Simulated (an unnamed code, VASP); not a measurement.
**Rb4SrSn: VASP beside the unnamed code**

The input INCAR:

```
SYSTEM = Rb4SrSn
  ALGO = Normal
  EDIFF = 1E-7
  EDIFFG = -0.04
  ENCUT = 600
  GGA = PE
  IBRION = 2
  ISIF = 3
  ISMEAR = 0
  LASPH = .TRUE.
  LCHARG = .FALSE.
  LREAL = .FALSE.
  LWAVE = .FALSE.
  NELM = 100
  NSW = 90
  PREC = Accurate
  SIGMA = 0.1
```

File KPOINTS:

```
k-points
0
G
  4 4 4
  0 0 0
```

The input POSCAR:

```
Rb4SrSn
1.0
    0.0000000000      4.8310935400      4.8310935400
    4.8310935400      0.0000000000      4.8310935400
    4.8310935400      4.8310935400      0.0000000000
Rb Sr Sn
4 1 1
Direct
    0.3749076300      0.8752771000      0.3749076300
    0.3749076300      0.3749076300      0.3749076300
    0.8752771000      0.3749076300      0.3749076300
    0.3749076300      0.3749076300      0.8752771000
    0.7500000000      0.7500000000      0.7500000000
    0.0000000000      0.0000000000      0.0000000000
```

Input for the unnamed code:

```yaml
crystal:
  lattice:
    - [0.0, 4.83109354, 4.83109354]
    - [4.83109354, 0.0, 4.83109354]
    - [4.83109354, 4.83109354, 0.0]
  atoms:
    - { symbol: Rb, position: [0.37490763, 0.8752771, 0.37490763] }
    - { symbol: Rb, position: [0.37490763, 0.37490763, 0.37490763] }
    - { symbol: Rb, position: [0.8752771, 0.37490763, 0.37490763] }
    - { symbol: Rb, position: [0.37490763, 0.37490763, 0.8752771] }
    - { symbol: Sr, position: [0.75, 0.75, 0.75] }
    - { symbol: Sn, position: [0.0, 0.0, 0.0] }
basis:
  ecutwfc: 420
kpoints:
  mp_grid: { grid: [4, 4, 4] }
hamiltonian:
  xc: pbe
scf:
  occupations: { method: gaussian, width: 0.1 }
  lower_state_search: "off"
output:
  forces: true
  stress: true
  eigenvalues: true
relax:
  adjacent_minimum: "off"
  f_tol: 0.04
  max_steps: 70
  cell: { stress_tol: 0.4 }
```

Change from the starting cell: species swapped into the TbHoCo4 type (F-43m, No. 216).

Alike in both runs: task relaxation of cell and atoms; functional PBE; k mesh 4 × 4 × 4; occupations gaussian, width 0.1 eV; no spin polarisation.

|  | VASP | unnamed code |
| --- | --- | --- |
| version | VASP 6.6.1 | unnamed code |
| potentials or method | VASP PAW PBE potentials, release 64 (Rb_sv, Sr_sv, Sn_d), cutoff 600 eV | scalar-relativistic, plane waves, PAW |
| valence electrons in the cell | 60 | 60 |

|  | VASP | unnamed code | unnamed code less VASP |
| --- | --- | --- | --- |
| gap on the k mesh at the Fermi level, each at its own relaxed structure (eV) | none | none | - |
| relaxed volume (Å³/atom) | 57.83 | 58.08 | +0.249 |
| relaxed cell length with the largest relative difference (Å) | 7.888 | 7.899 | +0.0113 |

A gap of «none» marks a metal or a gap that the smearing closes.

Noted on VASP's run: the volume moved by over 15 %.

How long it took:

|  | VASP | unnamed code |
| --- | --- | --- |
| wall time | not given | 41 s |
| run on | 1 core | 1 thread |
| processor | Intel Xeon 6975P-C (Granite Rapids) | Arm Neoverse V2 |
| launch command | `mpirun -np 1 vasp_std > vasp.out` | `dft run input.yaml --threads 1 --pin off --max-ram 2560MiB --backend cpu --events-out ev --progress --plain --runs-dir out` |

Each time is that of a single run on a host shared with other jobs, which can slow it. The unnamed code's time covers its whole relaxation, of 7 steps. The unnamed code was a development build. These times show the scale of the cost.
